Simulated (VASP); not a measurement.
# InGaAs2 (P-4m2) in VASP: further runs

Runs on InGaAs2. Level: r2SCAN. Tasks: single point.

Everything below comes from runs of VASP 6.6.1. Logs are shortened: lines on timing, memory, paths and dates and some standing lists are left out, and cuts for length are marked.

### Step 1. The cell of the first run

It takes space group P-4m2 (No. 115, tetragonal). Conventional cell: a = 4.156 Å, b = 4.156 Å, c = 5.914 Å, α = 90.00°, β = 90.00°, γ = 90.00°. Within 3.3 Å of Ga (site symmetry -4m2) lie 4 As at 2.48 Å. As (site symmetry 2mm) has 2 Ga at 2.48 Å and 2 In at 2.62 Å within 3.3 Å. Within 3.5 Å of In (site symmetry -4m2) lie 4 As at 2.62 Å.

### Step 2. Single point, r2SCAN

Contents of POSCAR:

```
InGaAs2
1.0
    4.1559802593      0.0000000000      0.0000000000
    0.0000000000      4.1559802593      0.0000000000
    0.0000000000      0.0000000000      5.9135166472
Ga As In
1 2 1
Direct
    0.0000000000      0.0000000000      0.0000000000
    0.0000000000      0.5000000000      0.2300713556
    0.5000000000      0.0000000000      0.7699286444
    0.5000000000      0.5000000000      0.5000000000
```

Contents of INCAR.step1:

```
PREC = Accurate
ENCUT = 550
ISMEAR = -1
SIGMA = 0.02
LREAL = F
LASPH = T
NELM = 120
NBANDS = 26
GGA = PE
ALGO = Normal
EDIFF = 1E-5
LWAVE = T
LCHARG = F
GGA_COMPAT = F
```

Contents of INCAR.step2:

```
PREC = Accurate
ENCUT = 550
EDIFF = 1E-6
ISMEAR = -1
SIGMA = 0.02
LREAL = F
LASPH = T
NELM = 120
ALGO = Normal
ISIF = 2
LWAVE = F
LCHARG = T
METAGGA = R2SCAN
LMIXTAU = T
LELF = T
LVHAR = T
NBANDS = 26
ISTART = 1
GGA_COMPAT = F
```

Contents of KPOINTS:

```
regular mesh
0
Gamma
  6 6 4
```

Potentials or basis: VASP PAW PBE potentials, release 64 (Ga_d, As, In_d).

The run is started by

```sh
cat potpaw_PBE.64/Ga_d/POTCAR potpaw_PBE.64/As/POTCAR potpaw_PBE.64/In_d/POTCAR > POTCAR
cp INCAR.step1 INCAR
mpirun -np 1 vasp_std > vasp.out
cp INCAR.step2 INCAR
mpirun -np 1 vasp_std > vasp.out
```

OUTCAR:

```text
PREC = Accurate
   ENCUT = 550
   EDIFF = 1E-6
   ISMEAR = -1
   LREAL = F
   LASPH = T
   NELM = 120
   ISIF = 2
   METAGGA = R2SCAN
   ISTART = 1

 ion  position               nearest neighbor table
   1  0.000  0.000  0.000-   2 2.48   3 2.48   2 2.48   3 2.48
   2  0.000  0.500  0.230-   1 2.48   1 2.48   4 2.62   4 2.62
   3  0.500  0.000  0.770-   1 2.48   1 2.48   4 2.62   4 2.62
   4  0.500  0.500  0.500-   2 2.62   3 2.62   3 2.62   2 2.62

  LATTYP: Found a simple tetragonal cell.
 ALAT       =     4.1559802593
 C/A-ratio  =     1.4228933436

  Lattice vectors:

 A1 = (   4.1559802593,   0.0000000000,   0.0000000000)
 A2 = (   0.0000000000,   4.1559802593,   0.0000000000)
 A3 = (   0.0000000000,   0.0000000000,   5.9135166472)

Analysis of symmetry for initial positions (statically):
=====================================================================
 Subroutine PRICEL returns:
 Original cell was already a primitive cell.

 Routine SETGRP: Setting up the symmetry group for a
 simple tetragonal supercell.

 Subroutine GETGRP returns: Found  8 space group operations
 (whereof  8 operations were pure point group operations)
 out of a pool of 16 trial point group operations.

The static configuration has the point symmetry D_2d.

Analysis of symmetry for dynamics (positions and initial velocities):
=====================================================================
 Subroutine PRICEL returns:
 Original cell was already a primitive cell.

 Routine SETGRP: Setting up the symmetry group for a
 simple tetragonal supercell.

 Subroutine GETGRP returns: Found  8 space group operations
 (whereof  8 operations were pure point group operations)
 out of a pool of 16 trial point group operations.

The dynamic configuration has the point symmetry D_2d.

 Subroutine INISYM returns: Found  8 space group operations
 (whereof  8 operations are pure point group operations),
 and found     1 'primitive' translations

----------------------------------------------------------------------------------------

                                     Primitive cell

  volume of cell :     102.1393

  direct lattice vectors                    reciprocal lattice vectors
     4.155980259  0.000000000  0.000000000     0.240617120  0.000000000  0.000000000
     0.000000000  4.155980259  0.000000000     0.000000000  0.240617120  0.000000000
[... 87 lines left out ...]
   ENCUT  =  550.0 eV  40.42 Ry    6.36 a.u.   7.95  7.95 11.31*2*pi/ulx,y,z
   NELM   =    120;   NELMIN=  2; NELMDL=  0     # of ELM steps
   EDIFF  = 0.1E-05   stopping-criterion for ELM
   LREAL  =      F    real-space projection
   EDIFFG = 0.1E-04   stopping-criterion for IOM
   NSW    =      0    number of steps for IOM
   IBRION =     -1    ionic relax: 0-MD 1-quasi-New 2-CG
   NFREE  =      0    steps in history (QN), initial steepest desc. (CG)
   ISIF   =      2    stress and relaxation
   ISYM   =      2    0-nonsym 1-usesym 2-fastsym
   POTIM  = 0.5000    time-step for ionic-motion
   TEBEG  =    0.0;   TEEND  =   0.0 temperature during run
   PSTRESS=    0.0 pullay stress
   NELECT =      36.0000    total number of electrons
   NUPDOWN=      -1.0000    fix difference up-down
   EMIN   =  10.00;   EMAX   =-10.00  energy-range for DOS
   EFERMI =   0.00;   METHOD = LEGACY
   ISMEAR =    -1;   SIGMA  =   0.02  broadening in eV -4-tet -1-fermi 0-gaus
   EFERMI_NEDOS =   21; number of points for ismear=-14 and -15
   IALGO  =     38    algorithm
   IMIX   =      4    mixing-type and parameters
     AMIX     =   0.40;   BMIX     =  1.00
     AMIX_MAG =   1.60;   BMIX_MAG =  1.00
  volume/ion in A,a.u.               =      25.53       172.32
  Fermi-wavevector in a.u.,A,eV,Ry     =   1.156409  2.185296 18.194818  1.337281
  Thomas-Fermi vector in A             =   2.293029
   LORBIT       =      0    0 simple, 1 ext, 2 COOP (PROOUT), +10 PAW based schemes
   METAGGA = R2SCAN    functional components
   LHFCALC =     F    Hartree Fock is set to
   AEXX    =    0.0000 exact exchange contribution
   IVDW    =     0    specifies the selected vdW correction
   LEPSILON=     F    determine dielectric tensor
   LRPA    =     F    only Hartree local field effects (RPA)
 non-spin polarized calculation
  energy-cutoff  :      550.00
  volume of cell :      102.14
 maximum number of plane-waves:      3048
 NGX is ok and might be reduce to    32
   NGX = 15   NGY = 15   NGZ = 23

 number of electron      35.9999987 magnetization

 Free energy of the ion-electron system (eV)
  ---------------------------------------------------
  ext. energy  EPLUGINS =         0.00000000
  ---------------------------------------------------
  free energy    TOTEN  =       -65.00955399 eV

  energy without entropy =      -65.00954922  energy(sigma->0) =      -65.00955161

 E-fermi :   4.0528     XC(G=0):  -9.8575

 val. band max:        3.9013606893   @ k =   0.0000   0.0000   0.0000
 cond. band min:       4.1900704728   @ k =   0.0000   0.0000   0.0000
 fundamental gap:      0.2887097835
 Fermi energy:         4.0527523295

 k-point     1 :       0.0000    0.0000    0.0000
  band No.  band energies     occupation
      1     -11.4578      2.00000
      2     -11.3834      2.00000
      3     -11.3834      2.00000
      4     -11.3431      2.00000
      5     -11.3065      2.00000
      6     -11.0504      2.00000
[... 685 lines left out ...]
     25      11.4373      0.00000
     26      11.7707      0.00000

 [... further k-points ...]

------------------------ aborting loop because EDIFF is reached ----------------------------------------

  FORCE on cell =-STRESS in cart. coord.  units (eV):
  Direction    XX          YY          ZZ          XY          YZ          ZX
  --------------------------------------------------------------------------------------
  -------------------------------------------------------------------------------------
  Total        0.0100138      0.0100138     -0.0005336      0.0000000      0.0000000      0.0000000
  in kB        0.1570790      0.1570790     -0.0083699      0.0000000      0.0000000      0.0000000
  external PRESSURE =       0.1019294 kB  Pullay stress =       0.0000000 kB

 VOLUME and BASIS-vectors are now :
 -----------------------------------------------------------------------------
  energy-cutoff  :      550.00
  volume of cell :      102.14
      direct lattice vectors                 reciprocal lattice vectors
     4.155980259  0.000000000  0.000000000     0.240617120  0.000000000  0.000000000
     0.000000000  4.155980259  0.000000000     0.000000000  0.240617120  0.000000000
     0.000000000  0.000000000  5.913516647     0.000000000  0.000000000  0.169104115

 POSITION                                       TOTAL-FORCE (eV/Angst)
 -----------------------------------------------------------------------------------
      0.00000      0.00000      0.00000         0.000000     -0.000000      0.000000
      0.00000      2.07799      1.36053        -0.000000     -0.000000      0.002180
      2.07799      0.00000      4.55299         0.000000     -0.000000     -0.002180
      2.07799      2.07799      2.95676        -0.000000      0.000000      0.000000
 -----------------------------------------------------------------------------------
    total drift:                                0.000000      0.000000     -0.000000

  FREE ENERGIE OF THE ION-ELECTRON SYSTEM (eV)
  ---------------------------------------------------
  free  energy   TOTEN  =       -65.0095539921 eV

  energy  without entropy=      -65.0095492209  energy(sigma->0) =      -65.00955161
```

OSZICAR.step1:

```text
N       E                     dE             d eps       ncg     rms          rms(c)
DAV:   1     0.272146334702E+03    0.27215E+03   -0.17439E+04  1580   0.179E+03
DAV:   2     0.155876161021E+02   -0.25656E+03   -0.24750E+03  1656   0.414E+02
DAV:   3    -0.151449569917E+02   -0.30733E+02   -0.30360E+02  1958   0.135E+02
DAV:   4    -0.162648944387E+02   -0.11199E+01   -0.11170E+01  1806   0.267E+01
DAV:   5    -0.163010104417E+02   -0.36116E-01   -0.36102E-01  2276   0.473E+00    0.548E+00
DAV:   6    -0.159019232738E+02    0.39909E+00   -0.67331E-01  2166   0.113E+01    0.305E+00
DAV:   7    -0.158653249468E+02    0.36598E-01   -0.32533E-01  2400   0.352E+00    0.872E-01
DAV:   8    -0.158657628369E+02   -0.43789E-03   -0.37023E-02  1962   0.224E+00    0.332E-01
DAV:   9    -0.158666035278E+02   -0.84069E-03   -0.44290E-03  2110   0.969E-01    0.167E-01
DAV:  10    -0.158668666068E+02   -0.26308E-03   -0.58072E-04  1752   0.172E-01    0.882E-02
DAV:  11    -0.158669806872E+02   -0.11408E-03   -0.30078E-04  1760   0.144E-01    0.544E-02
DAV:  12    -0.158669802290E+02    0.45822E-06   -0.33752E-05  1648   0.500E-02
   1 F= -.15866980E+02 E0= -.15866768E+02  d E =-.425212E-03
```

Run time: 8.1 min. Hardware: 1 thread of Intel Xeon 8259CL, shared host; peak memory 0.28 GiB.

Results:

```yaml
Free_energy: -65.0096 eV
Pressure: 0.0 GPa
Band_gap_on_the_k_mesh: 0.29 eV, direct
```

Forces on the atoms (eV/Å):
```
Ga   0.000  0.000  0.000
As   0.000  0.000  0.002
As   0.000  0.000 -0.002
In   0.000  0.000  0.000
```

Levels at points of the mesh, in eV from the valence-band top:
| k point | band 15 | band 16 | band 17 | band 18 | band 19 | band 20 | band 21 | band 22 |
| --- | --- | --- | --- | --- | --- | --- | --- | --- |
| (0.00, 0.00, 0.00) | -2.61 | -0.16 | 0.00 | 0.00 | 0.29 | 1.84 | 2.16 | 4.13 |
| (0.50, 0.00, 0.00) | -3.28 | -2.99 | -1.50 | -0.86 | 2.36 | 3.50 | 5.24 | 5.38 |
| (0.50, 0.50, 0.00) | -2.73 | -2.56 | -2.56 | -2.37 | 1.77 | 1.77 | 1.94 | 2.27 |
| (0.00, 0.00, 0.50) | -1.95 | -1.95 | -1.24 | -1.24 | 2.17 | 2.29 | 3.21 | 3.67 |
| (0.50, 0.00, 0.50) | -1.47 | -1.14 | -1.10 | -0.77 | 0.92 | 1.47 | 4.61 | 4.95 |
| (0.50, 0.50, 0.50) | -3.33 | -3.25 | -3.13 | -3.13 | 4.59 | 4.67 | 4.75 | 4.75 |

Caveat: the PAW data sets were made with another functional, which shifts forces and pressure a little; spin-orbit coupling is left out, which moves the levels of the heavy elements.

### Step 3. Single point, r2SCAN

POSCAR is that of step 2.

Contents of INCAR.step1:

```
SYSTEM = InGaAs2
PREC = Accurate
ENCUT = 550
ISMEAR = -1
SIGMA = 0.02
LREAL = .False.
LASPH = .True.
NELM = 120
NBANDS = 26
GGA = PE
ALGO = Normal
EDIFF = 1E-5
LWAVE = .True.
LCHARG = .False.
GGA_COMPAT = .False.
```

Contents of INCAR.step2:

```
SYSTEM = InGaAs2
PREC = Accurate
ENCUT = 550
EDIFF = 1E-6
ISMEAR = -1
SIGMA = 0.02
LREAL = .False.
LASPH = .True.
NELM = 120
ALGO = Normal
ISIF = 2
LWAVE = .False.
LCHARG = .False.
METAGGA = R2SCAN
LMIXTAU = .True.
NBANDS = 26
ISTART = 1
GGA_COMPAT = .False.
```

Contents of KPOINTS:

```
regular mesh
0
Gamma
  6 6 4
  0 0 0
```

Potentials or basis: VASP PAW PBE potentials, release 64 (Ga_d, As, In_d).

The run is started by

```sh
cat potpaw_PBE.64/Ga_d/POTCAR potpaw_PBE.64/As/POTCAR potpaw_PBE.64/In_d/POTCAR > POTCAR
cp INCAR.step1 INCAR
mpirun -np 1 vasp_std > vasp.out
cp INCAR.step2 INCAR
mpirun -np 1 vasp_std > vasp.out
```

OUTCAR:

```text
SYSTEM = InGaAs2
   PREC = Accurate
   ENCUT = 550
   EDIFF = 1E-6
   ISMEAR = -1
   LREAL = .False.
   LASPH = .True.
   NELM = 120
   ISIF = 2
   METAGGA = R2SCAN
   ISTART = 1

 ion  position               nearest neighbor table
   1  0.000  0.000  0.000-   2 2.48   3 2.48   2 2.48   3 2.48
   2  0.000  0.500  0.230-   1 2.48   1 2.48   4 2.62   4 2.62
   3  0.500  0.000  0.770-   1 2.48   1 2.48   4 2.62   4 2.62
   4  0.500  0.500  0.500-   2 2.62   3 2.62   3 2.62   2 2.62

  LATTYP: Found a simple tetragonal cell.
 ALAT       =     4.1559802593
 C/A-ratio  =     1.4228933436

  Lattice vectors:

 A1 = (   4.1559802593,   0.0000000000,   0.0000000000)
 A2 = (   0.0000000000,   4.1559802593,   0.0000000000)
 A3 = (   0.0000000000,   0.0000000000,   5.9135166472)

Analysis of symmetry for initial positions (statically):
=====================================================================
 Subroutine PRICEL returns:
 Original cell was already a primitive cell.

 Routine SETGRP: Setting up the symmetry group for a
 simple tetragonal supercell.

 Subroutine GETGRP returns: Found  8 space group operations
 (whereof  8 operations were pure point group operations)
 out of a pool of 16 trial point group operations.

The static configuration has the point symmetry D_2d.

Analysis of symmetry for dynamics (positions and initial velocities):
=====================================================================
 Subroutine PRICEL returns:
 Original cell was already a primitive cell.

 Routine SETGRP: Setting up the symmetry group for a
 simple tetragonal supercell.

 Subroutine GETGRP returns: Found  8 space group operations
 (whereof  8 operations were pure point group operations)
 out of a pool of 16 trial point group operations.

The dynamic configuration has the point symmetry D_2d.

 Subroutine INISYM returns: Found  8 space group operations
[... 118 lines left out ...]
   IALGO  =     38    algorithm
   IMIX   =      4    mixing-type and parameters
     AMIX     =   0.40;   BMIX     =  1.00
     AMIX_MAG =   1.60;   BMIX_MAG =  1.00
  volume/ion in A,a.u.               =      25.53       172.32
  Fermi-wavevector in a.u.,A,eV,Ry     =   1.156409  2.185296 18.194818  1.337281
  Thomas-Fermi vector in A             =   2.293029
   LORBIT       =      0    0 simple, 1 ext, 2 COOP (PROOUT), +10 PAW based schemes
   METAGGA = R2SCAN    functional components
   LHFCALC =     F    Hartree Fock is set to
   AEXX    =    0.0000 exact exchange contribution
   IVDW    =     0    specifies the selected vdW correction
   LEPSILON=     F    determine dielectric tensor
   LRPA    =     F    only Hartree local field effects (RPA)
 non-spin polarized calculation
  energy-cutoff  :      550.00
  volume of cell :      102.14
 maximum number of plane-waves:      3048
 NGX is ok and might be reduce to    32
   NGX = 15   NGY = 15   NGZ = 23

 number of electron      35.9999987 magnetization

 Free energy of the ion-electron system (eV)
  ---------------------------------------------------
  ext. energy  EPLUGINS =         0.00000000
  ---------------------------------------------------
  free energy    TOTEN  =       -65.00955399 eV

  energy without entropy =      -65.00954922  energy(sigma->0) =      -65.00955161

 E-fermi :   4.0528     XC(G=0):  -9.8575

 val. band max:        3.9013606893   @ k =   0.0000   0.0000   0.0000
 cond. band min:       4.1900704728   @ k =   0.0000   0.0000   0.0000
 fundamental gap:      0.2887097835
 Fermi energy:         4.0527523295

 k-point     1 :       0.0000    0.0000    0.0000
  band No.  band energies     occupation
      1     -11.4578      2.00000
      2     -11.3834      2.00000
      3     -11.3834      2.00000
      4     -11.3431      2.00000
      5     -11.3065      2.00000
      6     -11.0504      2.00000
[... 685 lines left out ...]
     25      11.4373      0.00000
     26      11.7707      0.00000

 [... further k-points ...]

------------------------ aborting loop because EDIFF is reached ----------------------------------------

  FORCE on cell =-STRESS in cart. coord.  units (eV):
  Direction    XX          YY          ZZ          XY          YZ          ZX
  --------------------------------------------------------------------------------------
  -------------------------------------------------------------------------------------
  Total        0.0100138      0.0100138     -0.0005336      0.0000000      0.0000000      0.0000000
  in kB        0.1570790      0.1570790     -0.0083699      0.0000000      0.0000000      0.0000000
  external PRESSURE =       0.1019294 kB  Pullay stress =       0.0000000 kB

 VOLUME and BASIS-vectors are now :
 -----------------------------------------------------------------------------
  energy-cutoff  :      550.00
  volume of cell :      102.14
      direct lattice vectors                 reciprocal lattice vectors
     4.155980259  0.000000000  0.000000000     0.240617120  0.000000000  0.000000000
     0.000000000  4.155980259  0.000000000     0.000000000  0.240617120  0.000000000
     0.000000000  0.000000000  5.913516647     0.000000000  0.000000000  0.169104115

 POSITION                                       TOTAL-FORCE (eV/Angst)
 -----------------------------------------------------------------------------------
      0.00000      0.00000      0.00000         0.000000     -0.000000      0.000000
      0.00000      2.07799      1.36053        -0.000000     -0.000000      0.002180
      2.07799      0.00000      4.55299         0.000000     -0.000000     -0.002180
      2.07799      2.07799      2.95676        -0.000000      0.000000      0.000000
 -----------------------------------------------------------------------------------
    total drift:                                0.000000      0.000000     -0.000000

  FREE ENERGIE OF THE ION-ELECTRON SYSTEM (eV)
  ---------------------------------------------------
  free  energy   TOTEN  =       -65.0095539921 eV

  energy  without entropy=      -65.0095492209  energy(sigma->0) =      -65.00955161
```

Wall time 8.4 min (1 thread of Intel Xeon 8259CL, shared host); peak memory 0.28 GiB.

Results:

```yaml
Free_energy: -65.0096 eV
Pressure: 0.0 GPa
Band_gap_on_the_k_mesh: 0.29 eV, direct
```

Forces in eV/Å, atoms in the order of the input:
```
Ga   0.000  0.000  0.000
As   0.000  0.000  0.002
As   0.000  0.000 -0.002
In   0.000  0.000  0.000
```

Levels at points of the mesh, in eV from the valence-band top:
```csv
k point,band 14,band 15,band 16,band 17,band 18,band 19,band 20,band 21,band 22,band 23
"(0.00, 0.00, 0.00)",-2.61,-2.61,-0.16,0.00,0.00,0.29,1.84,2.16,4.13,4.13
"(0.50, 0.00, 0.00)",-5.06,-3.28,-2.99,-1.50,-0.86,2.36,3.50,5.24,5.38,5.66
"(0.50, 0.50, 0.00)",-5.90,-2.73,-2.56,-2.56,-2.37,1.77,1.77,1.94,2.27,9.95
"(0.00, 0.00, 0.50)",-3.91,-1.95,-1.95,-1.24,-1.24,2.17,2.29,3.21,3.67,6.55
"(0.50, 0.00, 0.50)",-6.08,-1.47,-1.14,-1.10,-0.77,0.92,1.47,4.61,4.95,5.04
"(0.50, 0.50, 0.50)",-5.63,-3.33,-3.25,-3.13,-3.13,4.59,4.67,4.75,4.75,5.50
```

Caveat: the PAW data sets were made with another functional, which shifts forces and pressure a little; spin-orbit coupling is left out, which moves the levels of the heavy elements.
